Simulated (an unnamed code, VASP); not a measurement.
## Mg2WO4 in VASP and in the unnamed code

```
Mg W O
1.0
     0.00000    4.01071    4.01071
     4.01071    0.00000    4.01071
     4.01071    4.01071    0.00000
Mg W O
2 1 4
Cartesian
  0.0000 0.0000 0.0000
  2.0054 2.0054 2.0054
  4.0107 4.0107 4.0107
  2.9780 5.0434 2.9780
  5.0434 5.0434 5.0434
  5.0434 2.9780 2.9780
  2.9780 2.9780 5.0434
```

Alike in both runs: functional PBE; k mesh 8 × 8 × 8; occupations gaussian, width 0.1 eV; no spin polarisation.

The unnamed code relaxed the structure, and its values are those at the end. VASP's run is a single point on that final structure, the one shown.

|  | VASP | unnamed code |
| --- | --- | --- |
| version | VASP 6.6.1 | unnamed code |
| potentials or method | VASP PAW PBE potentials, release 64 (Mg_sv, W_sv, O) | scalar-relativistic, plane waves, PAW |
| plane-wave cutoff (eV) | 750 | 420 |
| valence electrons in the cell | 58 | 58 |

|  | VASP | unnamed code | unnamed code less VASP |
| --- | --- | --- | --- |
| gap on the k mesh at the Fermi level (eV) | none | none | - |
| rms of the force components (eV/Å) | 0.182 | 0.001 | -0.1807 |

A gap of «none» marks a metal or a gap that the smearing closes. One of these differences is far larger than is usual between the two programs; its cause wasn't traced.

Neither program's run includes spin-orbit coupling.

How long it took:

- unnamed code: 56 s of wall time on 1 thread of an Arm Neoverse V1, started by `dft run input.yaml --threads 1 --pin off --max-ram 2048MiB --backend cpu --events-out ev --progress --plain --runs-dir out`.

Each run was timed once on a shared host, so it is rough. The unnamed code's time covers its whole relaxation, of 4 steps. The unnamed code was a development build.
